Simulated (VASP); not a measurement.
Write the native input for VASP 6.6.1 that does the following.

- Task: single point
- Functional: LDA
- Potentials or basis: VASP PAW LDA potentials, release 64 (Ti_sv, Ta_pv)
- Cutoff: 500 eV
- k mesh: 11 × 11 × 11
- Occupations: gaussian, width 0.1 eV
- Spin: no spin polarisation
- Dipole correction: no
- Further INCAR settings: ALGO = Normal; EDIFF = 1e-06; NBANDS = 32

The structure of TaTi3 lies in POSCAR:

```
TaTi3
1.0
    4.1330500000      0.0000000000      0.0000000000
    0.0000000000      4.1330500000      0.0000000000
    0.0000000000      0.0000000000      4.1330500000
Ti Ta
3 1
Direct
    0.0000000000      0.5000000000      0.5000000000
    0.5000000000      0.0000000000      0.5000000000
    0.5000000000      0.5000000000      0.0000000000
    0.0000000000      0.0000000000      0.0000000000
```

The input as run:

INCAR

```
SYSTEM = TaTi3
  PREC = Accurate
  ENCUT = 500
  EDIFF = 1E-6
  ISMEAR = 0
  SIGMA = 0.1
  LREAL = .False.
  LASPH = .True.
  NELM = 120
  ALGO = Normal
  ISIF = 2
  LWAVE = .False.
  LCHARG = .True.
  LELF = .True.
  LVHAR = .True.
  NBANDS = 32
  GGA_COMPAT = .False.
```

KPOINTS

```
Automatic mesh
0
Gamma
  11 11 11
  0 0 0
```

Potentials or basis: VASP PAW LDA potentials, release 64 (Ti_sv, Ta_pv).

Launch:

```console
$ cat potpaw_LDA.64/Ti_sv/POTCAR potpaw_LDA.64/Ta_pv/POTCAR > POTCAR
$ mpirun -np 1 vasp_std > vasp.out
```

It gave:

```json
{
 "Pressure": "-9.5 GPa",
 "Band gap on the k mesh": "zero (an odd number of electrons rules out a gap without spin polarisation)"
}
```

Caveat: the cell stands under tension; spin-orbit coupling is left out, which moves the levels of the heavy elements.

It took 3 min on 1 thread of Intel Xeon 8481C (shared host), peak memory 0.22 GiB.
